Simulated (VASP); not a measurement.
# Sn8O14F (a cell with a defect) in VASP: single point with PBE

Aim: the single point of Sn8O14F (a cell with a defect) with PBE.

All numbers are computed with VASP 6.6.1; they aren't measurements. Logs are shortened: lines on timing, memory, paths and dates and some standing lists are left out, and cuts for length are marked.

**1. The cell of the first run**

The cell holds a defect, 23 atoms: a = 6.701 Å, b = 6.701 Å, c = 6.373 Å, α = 90.00°, β = 90.00°, γ = 90.00°.

**2. Single point, PBE**

INCAR

```
SYSTEM = Sn8O14F
  PREC = Accurate
  ENCUT = 520
  EDIFF = 1E-6
  ISMEAR = 0
  SIGMA = 0.02
  LREAL = Auto
  LASPH = .True.
  NELM = 80
  ALGO = Normal
  ISIF = 2
  LWAVE = .False.
  LCHARG = .False.
  GGA = PE
  NBANDS = 118
  NELECT = 202.0
```

KPOINTS

```
Automatic mesh
0
Gamma
  2 2 2
  0 0 0
```

POSCAR

```
Sn8O14F
1.0
   -4.7380000000     -4.7380000000      0.0000000000
    4.7380000000     -4.7380000000      0.0000000000
    0.0000000000      0.0000000000      6.3730000000
Sn O F
8 14 1
Direct
    0.5042798649      0.5047397636      0.0032160678
    0.0268017096      0.4945832630      0.2500815942
    0.5048455044      0.5055006332      0.4969458654
   -0.0081459477      0.4929310891      0.7494776400
   -0.0827095821     -0.0177916843      0.0115517025
    0.3677339595      0.0074388983      0.2576910403
   -0.0161816167     -0.0049376319      0.5101787227
    0.5438070916      0.0071253694      0.7052552958
    0.2003088856      0.4907649852     -0.0139874470
    0.0628119460      0.1781397214      0.2439331555
    0.8113808569      0.5085701773      0.0173502275
    0.0677895737      0.8095263824      0.2524897223
    0.2003228155      0.4886372942      0.5136820963
   -0.0386778176      0.1892964331      0.7561501648
    0.8121196707      0.5020388350      0.4823927507
   -0.0080054875      0.7981872098      0.7529513573
    0.4749517729      0.7066476361      0.2496728385
    0.4823257704      0.3021533347      0.2503998117
    0.6910764035     -0.0023503588      0.4390378158
    0.5176432039      0.7042983326      0.7499270359
    0.2874464964      0.0126754960      0.5555035305
    0.5237987547      0.3078109962      0.7501652283
    0.5647838751      0.0053834951      0.0202187353
```

Potentials or basis: VASP PAW PBE potentials, release 64 (Sn_d, O, F).

Started as:

```bash
$ cat potpaw_PBE.64/Sn_d/POTCAR potpaw_PBE.64/O/POTCAR potpaw_PBE.64/F/POTCAR > POTCAR
$ mpirun -np 1 vasp_std > vasp.out
```

OUTCAR:

```text
SYSTEM = Sn8O14F
   PREC = Accurate
   ENCUT = 520
   EDIFF = 1E-6
   ISMEAR = 0
   LREAL = Auto
   LASPH = .True.
   NELM = 80
   ISIF = 2
   GGA = PE
   NELECT = 202.0

 ion  position               nearest neighbor table
   1  0.504  0.505  0.003-   9 2.04  11 2.06  17 2.08  18 2.08  22 2.09  20 2.10   3 3.15   3 3.23
                             2 3.57   4 3.65
   2  0.027  0.495  0.250-  13 2.04   9 2.05  15 2.06  11 2.07  12 2.13  10 2.13   4 3.19   4 3.20
                             1 3.57   3 3.57   5 3.68   7 3.75   7 3.75
   3  0.505  0.506  0.497-  13 2.05  15 2.06  17 2.08  18 2.09  22 2.09  20 2.09   1 3.15   1 3.23
                             2 3.57   8 3.60   8 3.62   4 3.64
   4  0.992  0.493  0.749-  14 2.05  16 2.05  13 2.05   9 2.06  15 2.09  11 2.09   2 3.19   2 3.20
                             3 3.64   1 3.65   7 3.67   7 3.69   5 3.71
   5  0.917  0.982  0.012-  16 2.12  14 2.16  12 2.17  10 2.21  23 2.37   8 3.18   7 3.21   7 3.23
                             6 3.41   2 3.68   4 3.71
   6  0.368  0.007  0.258-  21 1.97  23 2.01  18 2.12  17 2.14  10 2.34  12 2.41  19 2.46   7 3.04
                             8 3.09   5 3.41   8 3.71
   7  0.984  0.995  0.510-  19 2.01  16 2.03  14 2.04  21 2.06  12 2.14  10 2.16   6 3.04   8 3.20
                             5 3.21   5 3.23   4 3.67   4 3.69   2 3.75   2 3.75
   8  0.544  0.007  0.705-  19 1.96  21 1.97  23 2.01  22 2.04  20 2.06   6 3.09   5 3.18   7 3.20
                             3 3.60   3 3.62   6 3.71
   9  0.200  0.491  0.986-   1 2.04   2 2.05   4 2.06
  10  0.063  0.178  0.244-   2 2.13   7 2.16   5 2.21   6 2.34
  11  0.811  0.509  0.017-   1 2.06   2 2.07   4 2.09
  12  0.068  0.810  0.252-   2 2.13   7 2.14   5 2.17   6 2.41
  13  0.200  0.489  0.514-   2 2.04   3 2.05   4 2.05
  14  0.961  0.189  0.756-   7 2.04   4 2.05   5 2.16
  15  0.812  0.502  0.482-   3 2.06   2 2.06   4 2.09
  16  0.992  0.798  0.753-   7 2.03   4 2.05   5 2.12
  17  0.475  0.707  0.250-   1 2.08   3 2.08   6 2.14
  18  0.482  0.302  0.250-   1 2.08   3 2.09   6 2.12
  19  0.691  0.998  0.439-   8 1.96   7 2.01   6 2.46
  20  0.518  0.704  0.750-   8 2.06   3 2.09   1 2.10
  21  0.287  0.013  0.556-   8 1.97   6 1.97   7 2.06
  22  0.524  0.308  0.750-   8 2.04   1 2.09   3 2.09
  23  0.565  0.005  0.020-   6 2.01   8 2.01   5 2.37

  LATTYP: Found a simple tetragonal cell.
 ALAT       =     6.7005438585
 C/A-ratio  =     0.9511168249

  Lattice vectors:

 A1 = (  -4.7380000000,  -4.7380000000,   0.0000000000)
 A2 = (   4.7380000000,  -4.7380000000,   0.0000000000)
 A3 = (   0.0000000000,   0.0000000000,   6.3730000000)

Analysis of symmetry for initial positions (statically):
=====================================================================
 Subroutine PRICEL returns:
 Original cell was already a primitive cell.

 Routine SETGRP: Setting up the symmetry group for a
 simple tetragonal supercell.

 Subroutine GETGRP returns: Found  1 space group operations
 (whereof  1 operations were pure point group operations)
 out of a pool of 16 trial point group operations.

The static configuration has the point symmetry C_1 .

Analysis of symmetry for dynamics (positions and initial velocities):
=====================================================================
 Subroutine PRICEL returns:
 Original cell was already a primitive cell.

 Routine SETGRP: Setting up the symmetry group for a
 simple tetragonal supercell.

 Subroutine GETGRP returns: Found  1 space group operations
 (whereof  1 operations were pure point group operations)
 out of a pool of 16 trial point group operations.

The dynamic configuration has the point symmetry C_1 .

 Subroutine INISYM returns: Found  1 space group operations
 (whereof  1 operations are pure point group operations),
 and found     1 'primitive' translations

----------------------------------------------------------------------------------------

                                     Primitive cell

  volume of cell :     286.1304

  direct lattice vectors                    reciprocal lattice vectors
    -4.738000000 -4.738000000  0.000000000    -0.105529759 -0.105529759  0.000000000
     4.738000000 -4.738000000  0.000000000     0.105529759 -0.105529759  0.000000000
     0.000000000  0.000000000  6.373000000     0.000000000  0.000000000  0.156911972

  length of vectors
     6.700543859  6.700543859  6.373000000     0.149241617  0.149241617  0.156911972

  position of ions in fractional coordinates (direct lattice)
     0.504279865  0.504739764  0.003216068
     0.026801710  0.494583263  0.250081594
     0.504845504  0.505500633  0.496945865
     0.991854052  0.492931089  0.749477640
     0.917290418  0.982208316  0.011551703
     0.367733960  0.007438898  0.257691040
[... 15 lines left out ...]
     0.523798755  0.307810996  0.750165228
     0.564783875  0.005383495  0.020218735

  ion indices of the primitive-cell ions
   primitive index   ion index
                 1           1
                 2           2
                 3           3
                 4           4
                 5           5
                 6           6
[... 15 lines left out ...]
                22          22
                23          23

----------------------------------------------------------------------------------------

 KPOINTS: Automatic mesh

Automatic generation of k-mesh.
 Grid dimensions read from file:
 generate k-points for:    2    2    2

 Generating k-lattice:

  Cartesian coordinates                     Fractional coordinates (reciprocal lattice)
    -0.052764880 -0.052764880  0.000000000     0.500000000  0.000000000  0.000000000
     0.052764880 -0.052764880  0.000000000     0.000000000  0.500000000  0.000000000
     0.000000000  0.000000000  0.078455986     0.000000000  0.000000000  0.500000000

  Length of vectors
     0.074620808  0.074620808  0.078455986

  Shift w.r.t. Gamma in fractional coordinates (k-lattice)
     0.000000000  0.000000000  0.000000000

 Subroutine IBZKPT returns following result:
 ===========================================

 Found      8 irreducible k-points:

 Following reciprocal coordinates:
            Coordinates               Weight
  0.000000  0.000000  0.000000      1.000000
  0.500000  0.000000  0.000000      1.000000
  0.000000  0.500000  0.000000      1.000000
  0.500000  0.500000  0.000000      1.000000
  0.000000  0.000000  0.500000      1.000000
  0.500000  0.000000  0.500000      1.000000
  0.000000  0.500000  0.500000      1.000000
  0.500000  0.500000  0.500000      1.000000
   k-points           NKPTS =      8   k-points in BZ     NKDIM =      8   number of bands    NBANDS=    118
   number of dos      NEDOS =    301   number of ions     NIONS =     23
   total plane-waves  NPLWV = 120000
   dimension x,y,z NGX =    50 NGY =   50 NGZ =   48
   dimension x,y,z NGXF=   100 NGYF=  100 NGZF=   96
   ions per type =               8  14   1
   NGX,Y,Z   is equivalent  to a cutoff of  12.41, 12.41, 12.52 a.u.
   NGXF,Y,Z  is equivalent  to a cutoff of  24.81, 24.81, 25.04 a.u.
 SYSTEM =  Sn8O14F
   PREC   = accura    normal or accurate (medium, high low for compatibility)
   ISTART =      0    job   : 0-new  1-cont  2-samecut
   ICHARG =      2    charge: 1-file 2-atom 10-const
   ISPIN  =      1    spin polarized calculation?
   LNONCOLLINEAR =      F non collinear calculations
   LSORBIT =      F    spin-orbit coupling
   LASPH  =      T    aspherical Exc in radial PAW
   ENCUT  =  520.0 eV  38.22 Ry    6.18 a.u.  12.46 12.46 11.85*2*pi/ulx,y,z
   NELM   =     80;   NELMIN=  2; NELMDL= -5     # of ELM steps
   EDIFF  = 0.1E-05   stopping-criterion for ELM
   LREAL  =      T    real-space projection
   EDIFFG = 0.1E-04   stopping-criterion for IOM
   NSW    =      0    number of steps for IOM
   IBRION =     -1    ionic relax: 0-MD 1-quasi-New 2-CG
   NFREE  =      0    steps in history (QN), initial steepest desc. (CG)
   ISIF   =      2    stress and relaxation
   ISYM   =      2    0-nonsym 1-usesym 2-fastsym
   POTIM  = 0.5000    time-step for ionic-motion
   TEBEG  =    0.0;   TEEND  =   0.0 temperature during run
   PSTRESS=    0.0 pullay stress
   NELECT =     202.0000    total number of electrons
   NUPDOWN=      -1.0000    fix difference up-down
   EMIN   =  10.00;   EMAX   =-10.00  energy-range for DOS
   EFERMI =   0.00;   METHOD = LEGACY
   ISMEAR =     0;   SIGMA  =   0.02  broadening in eV -4-tet -1-fermi 0-gaus
   EFERMI_NEDOS =   21; number of points for ismear=-14 and -15
   IALGO  =     38    algorithm
   IMIX   =      4    mixing-type and parameters
     AMIX     =   0.40;   BMIX     =  1.00
     AMIX_MAG =   1.60;   BMIX_MAG =  1.00
  volume/ion in A,a.u.               =      12.44        83.95
  Fermi-wavevector in a.u.,A,eV,Ry     =   1.457708  2.754669 28.911201  2.124913
  Thomas-Fermi vector in A             =   2.574478
   LORBIT       =      0    0 simple, 1 ext, 2 COOP (PROOUT), +10 PAW based schemes
   GGA     = PE    functional components
   LHFCALC =     F    Hartree Fock is set to
   AEXX    =    0.0000 exact exchange contribution
   IVDW    =     0    specifies the selected vdW correction
   LEPSILON=     F    determine dielectric tensor
   LRPA    =     F    only Hartree local field effects (RPA)
 non-spin polarized calculation
 Gauss-broadening in eV      SIGMA  =   0.02
  energy-cutoff  :      520.00
  volume of cell :      286.13
 maximum number of plane-waves:      7760
 NGX is ok and might be reduce to    50

 number of electron     201.9999945 magnetization

 Free energy of the ion-electron system (eV)
  ---------------------------------------------------
  ext. energy  EPLUGINS =         0.00000000
  ---------------------------------------------------
  free energy    TOTEN  =      -142.14368308 eV

  energy without entropy =     -142.14086414  energy(sigma->0) =     -142.14227361

 E-fermi :   7.8195     XC(G=0): -11.0651

 val. band max:        7.8189774755   @ k =   0.5000   0.5000   0.5000
 cond. band min:       7.8200440651   @ k =   0.5000   0.0000   0.0000
 fundamental gap:      0.0010665897
 Fermi energy:         7.8195107703

 k-point     1 :       0.0000    0.0000    0.0000
  band No.  band energies     occupation
      1     -19.0068      2.00000
      2     -15.2808      2.00000
      3     -14.9819      2.00000
      4     -14.7647      2.00000
      5     -14.6965      2.00000
      6     -14.6611      2.00000
[... 105 lines left out ...]
    112      12.7121      0.00000
    113      13.3782      0.00000

 k-point     2 :       0.5000    0.0000    0.0000
  band No.  band energies     occupation
      1     -19.0063      2.00000
      2     -15.3825      2.00000
      3     -14.9376      2.00000
      4     -14.7673      2.00000
      5     -14.6718      2.00000
      6     -14.6657      2.00000
[... 688 lines left out ...]
 k-point     8 :       0.5000    0.5000    0.5000
  band No.  band energies     occupation
      1     -19.0019      2.00000
      2     -15.3806      2.00000
      3     -14.9375      2.00000
      4     -14.6964      2.00000
      5     -14.6784      2.00000
      6     -14.5870      2.00000
[... 105 lines left out ...]
    112      13.4195      0.00000
    113      14.0723      0.00000
 [bands above 113 left out]

------------------------ aborting loop because EDIFF is reached ----------------------------------------

  FORCE on cell =-STRESS in cart. coord.  units (eV):
  Direction    XX          YY          ZZ          XY          YZ          ZX
  --------------------------------------------------------------------------------------
  -------------------------------------------------------------------------------------
  Total        6.0394120      5.0909774     20.2946937      7.0322234      2.0768027      1.6966853
  in kB       33.8174778     28.5067511    113.6394324     39.3766905     11.6289845      9.5005304
  external PRESSURE =      58.6545538 kB  Pullay stress =       0.0000000 kB

 VOLUME and BASIS-vectors are now :
 -----------------------------------------------------------------------------
  energy-cutoff  :      520.00
  volume of cell :      286.13
      direct lattice vectors                 reciprocal lattice vectors
    -4.738000000 -4.738000000  0.000000000    -0.105529759 -0.105529759  0.000000000
     4.738000000 -4.738000000  0.000000000     0.105529759 -0.105529759  0.000000000
     0.000000000  0.000000000  6.373000000     0.000000000  0.000000000  0.156911972

 POSITION                                       TOTAL-FORCE (eV/Angst)
 -----------------------------------------------------------------------------------
      0.00218     -4.78073      0.02050        -0.011099      0.010995     -0.005193
      2.21635     -2.47032      1.59377        -0.009083      0.021719     -0.009307
      0.00310     -4.78702      3.16704        -0.016395      0.003427     -0.003912
     -2.36390     -7.03491      4.77642        -0.012103     -0.004544      0.009480
      0.30758     -8.99982      0.07362         0.035873      0.004442     -0.016021
     -1.70708     -1.77757      1.64226         0.003944      0.048381     -0.001457
[... 15 lines left out ...]
     -1.02335     -3.94017      4.78080         0.001151     -0.012747      0.013463
     -2.65044     -2.70145      0.12885        -0.065555     -0.070536     -0.000238
 -----------------------------------------------------------------------------------
    total drift:                                0.009880      0.013244     -0.001349

  FREE ENERGIE OF THE ION-ELECTRON SYSTEM (eV)
  ---------------------------------------------------
  free  energy   TOTEN  =      -142.1436830819 eV

  energy  without entropy=     -142.1408641390  energy(sigma->0) =     -142.14227361
```

Wall time 15 min (1 thread of Intel Xeon (Emerald Rapids), shared host); peak memory 0.44 GiB.

Results:

* Free energy: -142.1437 eV
* Largest force: 0.096 eV/Å

Forces in eV/Å, atoms in the order of the input:
```
Sn  -0.011  0.011 -0.005
Sn  -0.009  0.022 -0.009
Sn  -0.016  0.003 -0.004
Sn  -0.012 -0.005  0.009
Sn   0.036  0.004 -0.016
Sn   0.004  0.048 -0.001
Sn   0.016  0.010  0.000
Sn   0.000 -0.003 -0.023
O   -0.006 -0.011 -0.010
O    0.013  0.002 -0.009
O    0.015  0.006  0.004
O   -0.017 -0.008 -0.008
O   -0.007 -0.014  0.009
O    0.009  0.000  0.036
O    0.013  0.004 -0.002
O   -0.006  0.019  0.032
O    0.029 -0.024  0.000
O   -0.005 -0.001  0.000
O   -0.011 -0.001 -0.077
O    0.002 -0.008  0.013
O    0.028  0.028  0.049
O    0.001 -0.013  0.013
F   -0.066 -0.071  0.000
```

Caveat: the k points lie up to 0.49 Å⁻¹ apart; the cell carries a net charge on a neutralising background, which shifts energy and pressure; the cell is charged against a uniform background, so pressure and absolute levels hang on convention; spin-orbit coupling is left out, which moves the levels of the heavy elements.
